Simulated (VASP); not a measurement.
# Ga2O3 (v.b) (R-3c) in VASP: further runs, part 2 of 2

VASP 6.6.1. Earlier steps stand in the parts before.

**3. Single point, PBE**

This run uses another cell than the first one, of 10.06 Å³/atom, 1.035 times its volume.

Input file INCAR:

```
ALGO = Normal
EDIFF = 1E-6
ENCUT = 600
GGA = PE
GGA_COMPAT = False
ISIF = 2
ISMEAR = 0
LASPH = True
LCHARG = False
LREAL = False
LWAVE = False
NBANDS = 55
NELM = 120
PREC = Accurate
SIGMA = 0.02
```

Input file KPOINTS:

```
k-points
0
Gamma
  6 6 6
```

Input file POSCAR:

```
Ga2O3
1.0
    2.5289757145      1.4601048264      4.5413217497
   -2.5289757145      1.4601048264      4.5413217497
    0.0000000000     -2.9202096022      4.5413217660
Ga O
4 6
Direct
    0.3558414575      0.3558414575      0.3558414575
    0.1441585425      0.1441585425      0.1441585425
    0.6441585425      0.6441585425      0.6441585425
    0.8558414575      0.8558414575      0.8558414575
    0.5531021182      0.9468978818      0.2500000000
    0.2500000000      0.5531021182      0.9468978818
    0.9468978818      0.2500000000      0.5531021182
    0.4468978818      0.0531021182      0.7500000000
    0.7500000000      0.4468978818      0.0531021182
    0.0531021182      0.7500000000      0.4468978818
```

Potentials or basis: VASP PAW PBE potentials, release 64 (Ga_d, O).

On the command line:

```bash
> cat potpaw_PBE.64/Ga_d/POTCAR potpaw_PBE.64/O/POTCAR > POTCAR
> mpirun -np 1 vasp_std > vasp.out
```

OUTCAR:

```text
EDIFF = 1E-6
   ENCUT = 600
   GGA = PE
   ISIF = 2
   ISMEAR = 0
   LASPH = True
   LREAL = False
   NELM = 120
   PREC = Accurate

 ion  position               nearest neighbor table
   1  0.356  0.356  0.356-   9 1.95   8 1.95  10 1.95   7 2.10   5 2.10   6 2.10   2 2.88
   2  0.144  0.144  0.144-  10 1.95   8 1.95   9 1.95   6 2.10   5 2.10   7 2.10   1 2.88
   3  0.644  0.644  0.644-   6 1.95   5 1.95   7 1.95  10 2.10   8 2.10   9 2.10   4 2.88
   4  0.856  0.856  0.856-   7 1.95   5 1.95   6 1.95   9 2.10   8 2.10  10 2.10   3 2.88
   5  0.553  0.947  0.250-   3 1.95   4 1.95   1 2.10   2 2.10
   6  0.250  0.553  0.947-   3 1.95   4 1.95   2 2.10   1 2.10
   7  0.947  0.250  0.553-   4 1.95   3 1.95   1 2.10   2 2.10
   8  0.447  0.053  0.750-   1 1.95   2 1.95   3 2.10   4 2.10
   9  0.750  0.447  0.053-   1 1.95   2 1.95   4 2.10   3 2.10
  10  0.053  0.750  0.447-   2 1.95   1 1.95   3 2.10   4 2.10

  LATTYP: Found a trigonal (rhomboedric) cell.
 ALAT       =     5.3991876707
 COS(alpha) =     0.5612041953

  Lattice vectors:

 A1 = (   2.5289757145,   1.4601048264,   4.5413217497)
 A2 = (  -2.5289757145,   1.4601048264,   4.5413217497)
 A3 = (   0.0000000000,  -2.9202096022,   4.5413217660)

Analysis of symmetry for initial positions (statically):
=====================================================================
 Subroutine PRICEL returns:
 Original cell was already a primitive cell.

 Routine SETGRP: Setting up the symmetry group for a
 trigonal (rhombohedral) supercell.

 Subroutine GETGRP returns: Found 12 space group operations
 (whereof  6 operations were pure point group operations)
 out of a pool of 12 trial point group operations.

The static configuration has the point symmetry S_6 .
 The point group associated with its full space group is D_3d.

Analysis of symmetry for dynamics (positions and initial velocities):
=====================================================================
 Subroutine PRICEL returns:
 Original cell was already a primitive cell.

 Routine SETGRP: Setting up the symmetry group for a
 trigonal (rhombohedral) supercell.

 Subroutine GETGRP returns: Found 12 space group operations
 (whereof  6 operations were pure point group operations)
 out of a pool of 12 trial point group operations.

The dynamic configuration has the point symmetry S_6 .
 The point group associated with its full space group is D_3d.

 Subroutine INISYM returns: Found 12 space group operations
 (whereof  6 operations are pure point group operations),
 and found     1 'primitive' translations

----------------------------------------------------------------------------------------

                                     Primitive cell

  volume of cell :     100.6149

  direct lattice vectors                    reciprocal lattice vectors
     2.528975715  1.460104826  4.541321750     0.197708502  0.114147057  0.073400069
    -2.528975715  1.460104826  4.541321750    -0.197708502  0.114147057  0.073400069
     0.000000000 -2.920209602  4.541321766     0.000000000 -0.228294113  0.073400071

  length of vectors
     5.399187671  5.399187671  5.399187671     0.239803612  0.239803612  0.239803612

  position of ions in fractional coordinates (direct lattice)
[... 53 lines left out ...]
  0.166667  0.000000  0.000000      6.000000
  0.333333  0.000000 -0.000000      6.000000
  0.500000  0.000000  0.000000      3.000000
  0.166667  0.166667  0.000000      6.000000
  0.333333  0.166667  0.000000     12.000000
[... 16 lines left out ...]
  0.500000  0.500000  0.166667      6.000000
 -0.333333  0.500000  0.166667     12.000000
 [... further k-points ...]
   k-points           NKPTS =     32   k-points in BZ     NKDIM =     32   number of bands    NBANDS=     55
   number of dos      NEDOS =    301   number of ions     NIONS =     10
   total plane-waves  NPLWV = 110592
   dimension x,y,z NGX =    48 NGY =   48 NGZ =   48
   dimension x,y,z NGXF=    96 NGYF=   96 NGZF=   96
   ions per type =               4   6
   NGX,Y,Z   is equivalent  to a cutoff of  14.78, 14.78, 14.78 a.u.
   NGXF,Y,Z  is equivalent  to a cutoff of  29.56, 29.56, 29.56 a.u.
 SYSTEM =  unknown system
   PREC   = accura    normal or accurate (medium, high low for compatibility)
   ISTART =      0    job   : 0-new  1-cont  2-samecut
   ICHARG =      2    charge: 1-file 2-atom 10-const
   ISPIN  =      1    spin polarized calculation?
   LNONCOLLINEAR =      F non collinear calculations
   LSORBIT =      F    spin-orbit coupling
   LASPH  =      T    aspherical Exc in radial PAW
   ENCUT  =  600.0 eV  44.10 Ry    6.64 a.u.  10.78 10.78 10.78*2*pi/ulx,y,z
   NELM   =    120;   NELMIN=  2; NELMDL= -5     # of ELM steps
   EDIFF  = 0.1E-05   stopping-criterion for ELM
   LREAL  =      F    real-space projection
   EDIFFG = 0.1E-04   stopping-criterion for IOM
   NSW    =      0    number of steps for IOM
   IBRION =     -1    ionic relax: 0-MD 1-quasi-New 2-CG
   NFREE  =      0    steps in history (QN), initial steepest desc. (CG)
   ISIF   =      2    stress and relaxation
   ISYM   =      2    0-nonsym 1-usesym 2-fastsym
   POTIM  = 0.5000    time-step for ionic-motion
   TEBEG  =    0.0;   TEEND  =   0.0 temperature during run
   PSTRESS=    0.0 pullay stress
   NELECT =      88.0000    total number of electrons
   NUPDOWN=      -1.0000    fix difference up-down
   EMIN   =  10.00;   EMAX   =-10.00  energy-range for DOS
   EFERMI =   0.00;   METHOD = LEGACY
   ISMEAR =     0;   SIGMA  =   0.02  broadening in eV -4-tet -1-fermi 0-gaus
   EFERMI_NEDOS =   21; number of points for ismear=-14 and -15
   IALGO  =     38    algorithm
   IMIX   =      4    mixing-type and parameters
     AMIX     =   0.40;   BMIX     =  1.00
     AMIX_MAG =   1.60;   BMIX_MAG =  1.00
  volume/ion in A,a.u.               =      10.06        67.90
  Fermi-wavevector in a.u.,A,eV,Ry     =   1.565603  2.958561 33.349414  2.451113
  Thomas-Fermi vector in A             =   2.668055
   LORBIT       =      0    0 simple, 1 ext, 2 COOP (PROOUT), +10 PAW based schemes
   GGA     = PE    functional components
   LHFCALC =     F    Hartree Fock is set to
   AEXX    =    0.0000 exact exchange contribution
   IVDW    =     0    specifies the selected vdW correction
   LEPSILON=     F    determine dielectric tensor
   LRPA    =     F    only Hartree local field effects (RPA)
 non-spin polarized calculation
 Gauss-broadening in eV      SIGMA  =   0.02
  energy-cutoff  :      600.00
  volume of cell :      100.61
 maximum number of plane-waves:      3378
 NGX is ok and might be reduce to    48
   NGX = 21   NGY = 21   NGZ = 21

 number of electron      88.0000001 magnetization

 Free energy of the ion-electron system (eV)
  ---------------------------------------------------
  ext. energy  EPLUGINS =         0.00000000
  ---------------------------------------------------
  free energy    TOTEN  =       -59.40831432 eV

  energy without entropy =      -59.40831432  energy(sigma->0) =      -59.40831432

 E-fermi :   4.2200     XC(G=0): -11.9612

 val. band max:        4.1020396428   @ k =  -0.1667   0.1667   0.0000
 cond. band min:       6.4930586433   @ k =   0.0000   0.0000   0.0000
 fundamental gap:      2.3910190005
 Fermi energy:         4.2199518760

 k-point     1 :       0.0000    0.0000    0.0000
  band No.  band energies     occupation
      1     -14.5799      2.00000
      2     -12.7214      2.00000
      3     -12.7214      2.00000
      4     -12.6979      2.00000
      5     -12.6792      2.00000
      6     -12.6792      2.00000
[... 1381 lines left out ...]
     54      15.8534      0.00000
     55      16.1428      0.00000

 [... further k-points ...]
[... 5 lines left out ...]
  --------------------------------------------------------------------------------------
  -------------------------------------------------------------------------------------
  Total        0.4470657      0.4470657      0.3737516     -0.0000000     -0.0000000      0.0000000
  in kB        7.1190126      7.1190126      5.9515686     -0.0000000     -0.0000000      0.0000000
  external PRESSURE =       6.7298646 kB  Pullay stress =       0.0000000 kB

 VOLUME and BASIS-vectors are now :
 -----------------------------------------------------------------------------
  energy-cutoff  :      600.00
  volume of cell :      100.61
      direct lattice vectors                 reciprocal lattice vectors
     2.528975715  1.460104826  4.541321750     0.197708502  0.114147057  0.073400069
    -2.528975715  1.460104826  4.541321750    -0.197708502  0.114147057  0.073400069
     0.000000000 -2.920209602  4.541321766     0.000000000 -0.228294113  0.073400071

 POSITION                                       TOTAL-FORCE (eV/Angst)
 -----------------------------------------------------------------------------------
      0.00000      0.00000      4.84797         0.000000      0.000000      0.012194
      0.00000      0.00000      1.96401         0.000000     -0.000000     -0.012194
      0.00000      0.00000      8.77599         0.000000     -0.000000     -0.012194
      0.00000      0.00000     11.65995         0.000000      0.000000      0.012194
     -0.99590      1.46010      7.94731         0.001764      0.000000     -0.000000
     -0.76654     -1.59253      7.94731        -0.000882      0.001527     -0.000000
      1.76244      0.13242      7.94731        -0.000882     -0.001527      0.000000
      0.99590     -1.46010      5.67665        -0.001764      0.000000     -0.000000
      0.76654      1.59253      5.67665         0.000882     -0.001527      0.000000
     -1.76244     -0.13242      5.67665         0.000882      0.001527     -0.000000
 -----------------------------------------------------------------------------------
    total drift:                                0.000000      0.000000     -0.000000

  FREE ENERGIE OF THE ION-ELECTRON SYSTEM (eV)
  ---------------------------------------------------
  free  energy   TOTEN  =       -59.4083143211 eV

  energy  without entropy=      -59.4083143211  energy(sigma->0) =      -59.40831432
```

Run time: 9.6 min. Hardware: 1 thread of AMD EPYC 7R13, shared host; peak memory 0.37 GiB.

Results:

| Property | Result |
| --- | --- |
| Free energy | -59.4083 eV |
| Pressure | 0.7 GPa |
| Largest force | 0.012 eV/Å |
| Band gap on the k mesh | 2.39 eV, indirect (least direct gap 2.62 eV) |

Forces in eV/Å, atoms in the order of the input:
```
Ga   0.000  0.000  0.012
Ga   0.000  0.000 -0.012
Ga   0.000  0.000 -0.012
Ga   0.000  0.000  0.012
O    0.002  0.000  0.000
O   -0.001  0.002  0.000
O   -0.001 -0.002  0.000
O   -0.002  0.000  0.000
O    0.001 -0.002  0.000
O    0.001  0.002  0.000
```
